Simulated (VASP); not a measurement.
A run of VASP 6.6.1 is set up as follows.

Contents of INCAR:

```
SYSTEM = Hf
PREC     = Accurate       ! precision mode
ENCUT    = 500            ! plane-wave cutoff, eV
EDIFF    = 1E-6           ! SCF threshold, eV
ISMEAR   = 0              ! smearing method
SIGMA    = 0.1            ! smearing width, eV
LREAL    = .False.        ! projectors in reciprocal space
LASPH    = .True.         ! aspherical terms in the spheres
NELM     = 120            ! most SCF steps
ALGO     = Normal         ! electronic algorithm
ISIF     = 2              ! what is computed and relaxed
LWAVE    = .False.        ! write WAVECAR
LCHARG   = .False.        ! write CHGCAR
GGA      = CA             ! functional
NBANDS   = 17             ! bands
GGA_COMPAT= .False.
```

File KPOINTS:

```
regular mesh
0
Gamma
  15 15 8
  0 0 0
```

Contents of POSCAR:

```
Hf
1.0
    3.1209296480      0.0000000000      0.0000000000
   -1.5604648240      2.7028043586      0.0000000000
    0.0000000000      0.0000000000      4.9386878433
Hf
2
Direct
    0.3333333333      0.6666666667      0.2500000000
    0.6666666667      0.3333333333      0.7500000000
```

Potentials or basis: VASP PAW LDA potentials, release 64 (Hf_pv).

Launch:

```bash
$ cat potpaw_LDA.64/Hf_pv/POTCAR > POTCAR
$ mpirun -np 1 vasp_std > vasp.out
```

Question: Estimate the band gap on the k mesh.

Answer: Zero (bands 10 and 11 overlap by 1.54 eV).

Question: Estimate the pressure.

Answer: 0.1 GPa.

Caveat: spin-orbit coupling is left out, which moves the levels of the heavy elements.

Timing: the LDA single point behind this (2 atoms in its input) took 52 s (wall time) on one MPI rank of Intel Xeon (Emerald Rapids). The host was shared with other jobs.
